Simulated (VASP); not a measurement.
# Sn5H2 in VASP: further runs

The runs below take Sn5H2 through single point, with PBEsol.

Program: VASP 6.6.1. These are calculated values, not measurements. Logs are shortened: lines on timing, memory, paths and dates and some standing lists are left out, and cuts for length are marked.

## Step 1: The cell of the first run

The cell holds a slab with vacuum, 14 atoms: a = 9.251 Å, b = 4.626 Å, c = 20.408 Å, α = 90.00°, β = 90.00°, γ = 90.00°.

## Step 2: Single point, PBEsol

Input file INCAR:

```
  PREC = Accurate
  ENCUT = 520
  EDIFF = 1E-7
  ISMEAR = 0
  SIGMA = 0.05
  LREAL = F
  LASPH = T
  NELM = 100
  ALGO = Normal
  ISIF = 2
  LWAVE = F
  LCHARG = F
  LDIPOL = T
  IDIPOL = 3
  DIPOL = 0.5 0.5 0.336
  GGA = PS
  NBANDS = 85
```

Input file KPOINTS:

```
regular mesh
0
Gamma
  3 6 1
```

Input file POSCAR:

```
Sn5H2
1.0
    9.2511606991      0.0000000000      0.0000000000
    0.0000000000      4.6255803495      0.0000000000
    0.0000000000      0.0000000000     20.4076949379
Sn H
10 4
Direct
    0.5000000000      0.0000000000      0.2457963278
    0.0000000000      0.0000000000      0.2457963278
    0.7500000000      0.0000000000      0.3259322579
    0.2500000000      0.0000000000      0.3259322579
    0.8393305902      0.5000000000      0.3930092997
    0.2526717226      0.5000000000      0.4045201799
    0.0081865255      0.5000000000      0.5114425615
    0.5534429798      0.5000000000      0.4455166023
    0.1917487772      0.0000000000      0.5137577366
    0.4978550738      0.0000000000      0.5137577366
    0.5092148627      0.3035343313      0.1962100729
    0.5092148627     -0.3035343313      0.1962100729
   -0.0092148627     -0.3035343313      0.1962100729
   -0.0092148627      0.3035343313      0.1962100729
```

Potentials or basis: VASP PAW PBE potentials, release 64 (Sn_d, H).

The run is started by

```sh
cat potpaw_PBE.64/Sn_d/POTCAR potpaw_PBE.64/H/POTCAR > POTCAR
mpirun -np 1 vasp_std > vasp.out
```

OUTCAR:

```text
PREC = Accurate
   ENCUT = 520
   EDIFF = 1E-7
   ISMEAR = 0
   LREAL = F
   LASPH = T
   NELM = 100
   ISIF = 2
   GGA = PS

 ion  position               nearest neighbor table
   1  0.500  0.000  0.246-  11 1.73  12 1.73   3 2.83   4 2.83
   2  0.000  0.000  0.246-  13 1.73  14 1.73   3 2.83   4 2.83
   3  0.750  0.000  0.326-   5 2.81   5 2.81   1 2.83   2 2.83
   4  0.250  0.000  0.326-   6 2.81   6 2.81   1 2.83   2 2.83
   5  0.839  0.500  0.393-   3 2.81   3 2.81   8 2.85   7 2.88
   6  0.253  0.500  0.405-   4 2.81   4 2.81   8 2.91   7 3.14   9 3.26   9 3.26
   7  0.008  0.500  0.511-   9 2.87   9 2.87   5 2.88   6 3.14
   8  0.553  0.500  0.446-  10 2.75  10 2.75   5 2.85   6 2.91
   9  0.192  0.000  0.514-  10 2.83   7 2.87   7 2.87   6 3.26   6 3.26
  10  0.498  0.000  0.514-   8 2.75   8 2.75   9 2.83
  11  0.509  0.304  0.196-   1 1.73
  12  0.509  0.696  0.196-   1 1.73
  13  0.991  0.696  0.196-   2 1.73
  14  0.991  0.304  0.196-   2 1.73

  LATTYP: Found a simple orthorhombic cell.
 ALAT       =     4.6255803495
 B/A-ratio  =     2.0000000000
 C/A-ratio  =     4.4119209690

  Lattice vectors:

 A1 = (   0.0000000000,  -4.6255803495,   0.0000000000)
 A2 = (   9.2511606991,   0.0000000000,   0.0000000000)
 A3 = (   0.0000000000,   0.0000000000,  20.4076949379)

Analysis of symmetry for initial positions (statically):
=====================================================================
 Subroutine PRICEL returns:
 Original cell was already a primitive cell.

 Routine SETGRP: Setting up the symmetry group for a
 simple orthorhombic supercell.

 Subroutine GETGRP returns: Found  2 space group operations
 (whereof  2 operations were pure point group operations)
 out of a pool of  8 trial point group operations.

The static configuration has the point symmetry C_1h.

Analysis of symmetry for dynamics (positions and initial velocities):
=====================================================================
 Subroutine PRICEL returns:
 Original cell was already a primitive cell.

 Routine SETGRP: Setting up the symmetry group for a
 simple orthorhombic supercell.

 Subroutine GETGRP returns: Found  2 space group operations
 (whereof  2 operations were pure point group operations)
 out of a pool of  8 trial point group operations.

The dynamic configuration has the point symmetry C_1h.

 Subroutine INISYM returns: Found  2 space group operations
 (whereof  2 operations are pure point group operations),
 and found     1 'primitive' translations

----------------------------------------------------------------------------------------

                                     Primitive cell

  volume of cell :     873.2858

  direct lattice vectors                    reciprocal lattice vectors
     9.251160699  0.000000000  0.000000000     0.108094544  0.000000000  0.000000000
     0.000000000  4.625580349  0.000000000     0.000000000  0.216189089  0.000000000
     0.000000000  0.000000000 20.407694938     0.000000000  0.000000000  0.049001124

  length of vectors
     9.251160699  4.625580349 20.407694938     0.108094544  0.216189089  0.049001124

  position of ions in fractional coordinates (direct lattice)
     0.500000000  0.000000000  0.245796328
     0.000000000  0.000000000  0.245796328
     0.750000000  0.000000000  0.325932258
     0.250000000  0.000000000  0.325932258
     0.839330590  0.500000000  0.393009300
     0.252671723  0.500000000  0.404520180
     0.008186526  0.500000000  0.511442561
     0.553442980  0.500000000  0.445516602
     0.191748777  0.000000000  0.513757737
     0.497855074  0.000000000  0.513757737
     0.509214863  0.303534331  0.196210073
     0.509214863  0.696465669  0.196210073
     0.990785137  0.696465669  0.196210073
     0.990785137  0.303534331  0.196210073

  ion indices of the primitive-cell ions
   primitive index   ion index
                 1           1
                 2           2
                 3           3
                 4           4
                 5           5
                 6           6
                 7           7
                 8           8
                 9           9
                10          10
                11          11
                12          12
                13          13
                14          14

----------------------------------------------------------------------------------------

 KPOINTS: regular mesh

Automatic generation of k-mesh.
 Grid dimensions read from file:
 generate k-points for:    3    6    1

 Generating k-lattice:

  Cartesian coordinates                     Fractional coordinates (reciprocal lattice)
     0.036031515  0.000000000  0.000000000     0.333333333  0.000000000  0.000000000
     0.000000000  0.036031515  0.000000000     0.000000000  0.166666667  0.000000000
     0.000000000  0.000000000  0.049001124     0.000000000  0.000000000  1.000000000

  Length of vectors
     0.036031515  0.036031515  0.049001124

  Shift w.r.t. Gamma in fractional coordinates (k-lattice)
     0.000000000  0.000000000  0.000000000

 Subroutine IBZKPT returns following result:
 ===========================================

 Found      8 irreducible k-points:

 Following reciprocal coordinates:
            Coordinates               Weight
  0.000000  0.000000  0.000000      1.000000
  0.333333  0.000000  0.000000      2.000000
  0.000000  0.166667  0.000000      2.000000
  0.333333  0.166667  0.000000      4.000000
  0.000000  0.333333  0.000000      2.000000
  0.333333  0.333333  0.000000      4.000000
  0.000000  0.500000  0.000000      1.000000
  0.333333  0.500000  0.000000      2.000000
   k-points           NKPTS =      8   k-points in BZ     NKDIM =      8   number of bands    NBANDS=     85
   number of dos      NEDOS =    301   number of ions     NIONS =     14
   total plane-waves  NPLWV = 403200
   dimension x,y,z NGX =    70 NGY =   36 NGZ =  160
   dimension x,y,z NGXF=   140 NGYF=   72 NGZF=  320
   ions per type =              10   4
   NGX,Y,Z   is equivalent  to a cutoff of  12.58, 12.94, 13.03 a.u.
   NGXF,Y,Z  is equivalent  to a cutoff of  25.16, 25.88, 26.07 a.u.
 SYSTEM =  unknown system
   PREC   = accura    normal or accurate (medium, high low for compatibility)
   ISTART =      0    job   : 0-new  1-cont  2-samecut
   ICHARG =      2    charge: 1-file 2-atom 10-const
   ISPIN  =      1    spin polarized calculation?
   LNONCOLLINEAR =      F non collinear calculations
   LSORBIT =      F    spin-orbit coupling
   LASPH  =      T    aspherical Exc in radial PAW
   ENCUT  =  520.0 eV  38.22 Ry    6.18 a.u.  17.20  8.60 37.94*2*pi/ulx,y,z
   NELM   =    100;   NELMIN=  2; NELMDL= -5     # of ELM steps
   EDIFF  = 0.1E-06   stopping-criterion for ELM
   LREAL  =      F    real-space projection
   EDIFFG = 0.1E-05   stopping-criterion for IOM
   NSW    =      0    number of steps for IOM
   IBRION =     -1    ionic relax: 0-MD 1-quasi-New 2-CG
   NFREE  =      0    steps in history (QN), initial steepest desc. (CG)
   ISIF   =      2    stress and relaxation
   ISYM   =      2    0-nonsym 1-usesym 2-fastsym
   POTIM  = 0.5000    time-step for ionic-motion
   TEBEG  =    0.0;   TEEND  =   0.0 temperature during run
   PSTRESS=    0.0 pullay stress
   NELECT =     144.0000    total number of electrons
   NUPDOWN=      -1.0000    fix difference up-down
   EMIN   =  10.00;   EMAX   =-10.00  energy-range for DOS
   EFERMI =   0.00;   METHOD = LEGACY
   ISMEAR =     0;   SIGMA  =   0.05  broadening in eV -4-tet -1-fermi 0-gaus
   EFERMI_NEDOS =   21; number of points for ismear=-14 and -15
   IALGO  =     38    algorithm
   IMIX   =      4    mixing-type and parameters
     AMIX     =   0.40;   BMIX     =  1.00
     AMIX_MAG =   1.60;   BMIX_MAG =  1.00
  volume/ion in A,a.u.               =      62.38       420.94
  Fermi-wavevector in a.u.,A,eV,Ry     =   0.897725  1.696455 10.965084  0.805911
  Thomas-Fermi vector in A             =   2.020346
   LORBIT       =      0    0 simple, 1 ext, 2 COOP (PROOUT), +10 PAW based schemes
   GGA     = PS    functional components
   LHFCALC =     F    Hartree Fock is set to
   AEXX    =    0.0000 exact exchange contribution
   IVDW    =     0    specifies the selected vdW correction
   LEPSILON=     F    determine dielectric tensor
   LRPA    =     F    only Hartree local field effects (RPA)
 non-spin polarized calculation
 Gauss-broadening in eV      SIGMA  =   0.05
  energy-cutoff  :      520.00
  volume of cell :      873.29
 maximum number of plane-waves:     23549
 NGX is ok and might be reduce to    70

 number of electron     143.9999977 magnetization

 dipolmoment           0.000000      0.000000     -0.109382 electrons x Angstroem

 Free energy of the ion-electron system (eV)
  ---------------------------------------------------
  ext. energy  EPLUGINS =         0.00000000
  ---------------------------------------------------
  free energy    TOTEN  =       -51.06894971 eV

  energy without entropy =      -51.06301263  energy(sigma->0) =      -51.06598117

 E-fermi :  -0.2801     XC(G=0):  -4.2846

 val. band max:       -0.4536523638   @ k =   0.0000   0.1667   0.0000
 cond. band min:      -0.2569626163   @ k =   0.0000   0.3333   0.0000
 fundamental gap:      0.1966897475
 Fermi energy:        -0.2800887297

 k-point     1 :       0.0000    0.0000    0.0000
  band No.  band energies     occupation
      1     -22.1849      2.00000
      2     -22.1572      2.00000
      3     -22.1328      2.00000
      4     -22.1153      2.00000
      5     -22.0845      2.00000
      6     -22.0249      2.00000
[... 685 lines left out ...]
     83       3.2663      0.00000
     84       3.2807      0.00000
 [bands above 84 left out]

------------------------ aborting loop because EDIFF is reached ----------------------------------------

 vacuum level on the upper side and lower side of the slab       (xc-potential included)        -0.391         0.097

  FORCE on cell =-STRESS in cart. coord.  units (eV):
  Direction    XX          YY          ZZ          XY          YZ          ZX
  --------------------------------------------------------------------------------------
  -------------------------------------------------------------------------------------
  Total       -0.3498031      5.9460354      3.0679743      0.0000000      0.0000000     -0.2452240
  in kB       -0.6417676     10.9089177      5.6286714      0.0000000      0.0000000     -0.4499012
  external PRESSURE =       5.2986071 kB  Pullay stress =       0.0000000 kB

 VOLUME and BASIS-vectors are now :
 -----------------------------------------------------------------------------
  energy-cutoff  :      520.00
  volume of cell :      873.29
      direct lattice vectors                 reciprocal lattice vectors
     9.251160699  0.000000000  0.000000000     0.108094544  0.000000000  0.000000000
     0.000000000  4.625580349  0.000000000     0.000000000  0.216189089  0.000000000
     0.000000000  0.000000000 20.407694938     0.000000000  0.000000000  0.049001124

 POSITION                                       TOTAL-FORCE (eV/Angst)
 -----------------------------------------------------------------------------------
      4.62558      0.00000      5.01614        -0.058665      0.000000      0.153616
      0.00000      0.00000      5.01614        -0.165467      0.000000     -0.140464
      6.93837      0.00000      6.65153         0.465152      0.000000     -0.238864
      2.31279      0.00000      6.65153        -0.462436      0.000000     -0.580362
      7.76478      2.31279      8.02041        -0.004599      0.000000     -0.003151
      2.33751      2.31279      8.25532         0.001887      0.000000     -0.006737
      0.07573      2.31279     10.43736        -0.001881      0.000000      0.003320
      5.11999      2.31279      9.09197         0.002003      0.000000     -0.002141
      1.77390      0.00000     10.48461        -0.000559      0.000000     -0.018154
      4.60574      0.00000     10.48461        -0.001528      0.000000      0.856101
      4.71083      1.40402      4.00420        -0.007038      0.027596      0.046005
      4.71083      3.22156      4.00420        -0.007038     -0.027596      0.046005
      9.16591      3.22156      4.00420         0.120084     -0.005559     -0.057587
      9.16591      1.40402      4.00420         0.120084      0.005559     -0.057587
 -----------------------------------------------------------------------------------
    total drift:                                0.000031      0.000000      0.000036

  FREE ENERGIE OF THE ION-ELECTRON SYSTEM (eV)
  ---------------------------------------------------
  free  energy   TOTEN  =       -51.0689497123 eV

  energy  without entropy=      -51.0630126293  energy(sigma->0) =      -51.06598117

 vacuum level on the upper side and lower side of the slab         3.450         3.950
```

It took 15 min on 1 thread of Intel Xeon 6975P-C (Granite Rapids), shared host; peak memory 0.97 GiB.

Results:

| Item | Value |
| --- | --- |
| Free energy | -51.0689 eV |
| Largest force | 0.856 eV/Å |
| Band gap on the k mesh | zero (bands 72 and 73 overlap by 0.46 eV) |

Forces on the atoms (eV/Å):
```
Sn  -0.059  0.000  0.154
Sn  -0.165  0.000 -0.140
Sn   0.465  0.000 -0.239
Sn  -0.462  0.000 -0.580
Sn  -0.005  0.000 -0.003
Sn   0.002  0.000 -0.007
Sn  -0.002  0.000  0.003
Sn   0.002  0.000 -0.002
Sn  -0.001  0.000 -0.018
Sn  -0.002  0.000  0.856
H   -0.007  0.028  0.046
H   -0.007 -0.028  0.046
H    0.120 -0.006 -0.058
H    0.120  0.006 -0.058
```

Caveat: the PAW data sets were made with another functional, which shifts forces and pressure a little; spin-orbit coupling is left out, which moves the levels of the heavy elements.

## Step 3: Single point, PBEsol

Input file INCAR:

```
PREC = Accurate
ENCUT = 520
EDIFF = 1E-6
ISMEAR = 0
SIGMA = 0.05
LREAL = F
LASPH = T
NELM = 100
ALGO = Normal
ISIF = 2
LWAVE = F
LCHARG = F
LDIPOL = T
IDIPOL = 3
DIPOL = 0.5 0.5 0.346
GGA = PS
NBANDS = 85
```

KPOINTS is that of step 2.

Input file POSCAR:

```
Sn5H2
1.0
    9.2511606991      0.0000000000      0.0000000000
    0.0000000000      4.6255803495      0.0000000000
    0.0000000000      0.0000000000     20.4076949379
Sn H
10 4
Direct
    0.5000000000      0.0000000000      0.2457963278
    0.0000000000      0.0000000000      0.2457963278
    0.7500000000      0.0000000000      0.3259322579
    0.2500000000      0.0000000000      0.3259322579
    0.7557398979      0.5000000000      0.4100439208
    0.2452973883      0.5000000000      0.4037630079
    0.0094414735      0.5000000000      0.4983825940
    0.4925954491      0.5000000000      0.4830026301
    0.1552608852      0.0000000000      0.5515376036
    0.4667285522      0.0000000000      0.5637388836
    0.5092148627      0.3035343313      0.1962100729
    0.5092148627     -0.3035343313      0.1962100729
   -0.0092148627     -0.3035343313      0.1962100729
   -0.0092148627      0.3035343313      0.1962100729
```

Potentials or basis: VASP PAW PBE potentials, release 64 (Sn_d, H).

The run is started by

```sh
cat potpaw_PBE.64/Sn_d/POTCAR potpaw_PBE.64/H/POTCAR > POTCAR
mpirun -np 1 vasp_std > vasp.out
```

Wall time 17 min (1 thread of Intel Xeon 6975P-C (Granite Rapids), shared host); peak memory 0.97 GiB.

Results (log left out):

```yaml
Free_energy: -51.6595 eV
Largest_force: 0.803 eV/Å
Band_gap_on_the_k_mesh: 0.03 eV (least direct gap 0.30 eV)
```

Forces on the atoms (eV/Å):
```
Sn  -0.034  0.000  0.199
Sn  -0.017  0.000  0.106
Sn   0.267  0.000  0.286
Sn  -0.230  0.000 -0.367
Sn   0.005  0.000 -0.009
Sn  -0.004  0.000  0.000
Sn   0.005  0.000 -0.002
Sn   0.002  0.000  0.005
Sn   0.005  0.000 -0.803
Sn  -0.011  0.000  0.531
H   -0.014 -0.030  0.020
H   -0.014  0.030  0.020
H    0.020  0.038  0.006
H    0.020 -0.038  0.006
```

Levels at points of the mesh, in eV from the valence-band top:
```csv
k point,band 68,band 69,band 70,band 71,band 72,band 73,band 74,band 75,band 76,band 77
"(0.00, 0.00, 0.00)",-0.80,-0.66,-0.46,-0.43,-0.36,0.05,0.64,1.12,1.29,1.49
"(0.00, 0.50, 0.00)",-1.66,-1.42,-0.78,-0.72,-0.67,0.03,0.31,1.49,1.69,2.07
```

Caveat: the smearing spreads over this small gap; the PAW data sets were made with another functional, which shifts forces and pressure a little; spin-orbit coupling is left out, which moves the levels of the heavy elements.

The gap in the log of VASP goes by the Fermi energy; the results here count the filled bands.